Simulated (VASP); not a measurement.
Here is a VASP 6.6.1 calculation.

Contents of POSCAR:

```
AlGaN2
1.0
    3.3268380107      0.0000000000      0.0000000000
    0.0000000000      3.0914485288      0.0000000000
    0.0000000000      0.0000000000      4.3560213886
Al Ga N
1 1 2
Direct
    0.5000000000      0.5000000000      0.4978117579
    0.0000000000      0.0000000000     -0.0026301890
    0.5000000000      0.0000000000      0.7407768967
    0.0000000000      0.5000000000      0.2640415344
```

Contents of INCAR.step1:

```
SYSTEM = AlGaN2
ALGO = Normal ; EDIFF = 1E-4
ENCUT = 520 ; GGA = PE
ISMEAR = 0 ; LASPH = .True.
LCHARG = .False. ; LREAL = .False.
LWAVE = .True. ; NBANDS = 21
NELM = 60 ; PREC = Accurate
SIGMA = 0.02
```

File INCAR.step2:

```
SYSTEM = AlGaN2
ALGO = Normal ; EDIFF = 1E-7
ENCUT = 520 ; ISIF = 2
ISMEAR = 0 ; ISTART = 1
LASPH = .True. ; LCHARG = .False.
LMIXTAU = .True. ; LREAL = .False.
LWAVE = .False. ; METAGGA = R2SCAN
NBANDS = 21 ; NELM = 60
PREC = Accurate ; SIGMA = 0.02
```

KPOINTS

```
k-points
0
Gamma
  8 8 6
  0 0 0
```

Potentials or basis: VASP PAW PBE potentials, release 64 (Al, Ga_d, N).

Launch:

```bash
$ cat potpaw_PBE.64/Al/POTCAR potpaw_PBE.64/Ga_d/POTCAR potpaw_PBE.64/N/POTCAR > POTCAR
$ cp INCAR.step1 INCAR
$ mpirun -np 1 vasp_std > vasp.out
$ cp INCAR.step2 INCAR
$ mpirun -np 1 vasp_std > vasp.out
```

(1) Predict the band gap on the k mesh.

(2) What does it give for the largest force?

(3) Estimate the pressure.

Results:

(1) 2.87 eV, direct.

(2) 0.339 eV/Å.

(3) -4.6 GPa.

Caveat: the cell differs from its parent crystal (uniaxial strain along a: +6.0 %); the PAW data sets were made with another functional, which shifts forces and pressure a little.

The r2SCAN single point behind this (4 atoms in its input) took 3.7 min of wall time on one MPI rank of Intel Xeon Platinum 8375C (Ice Lake). The host was shared with other jobs.
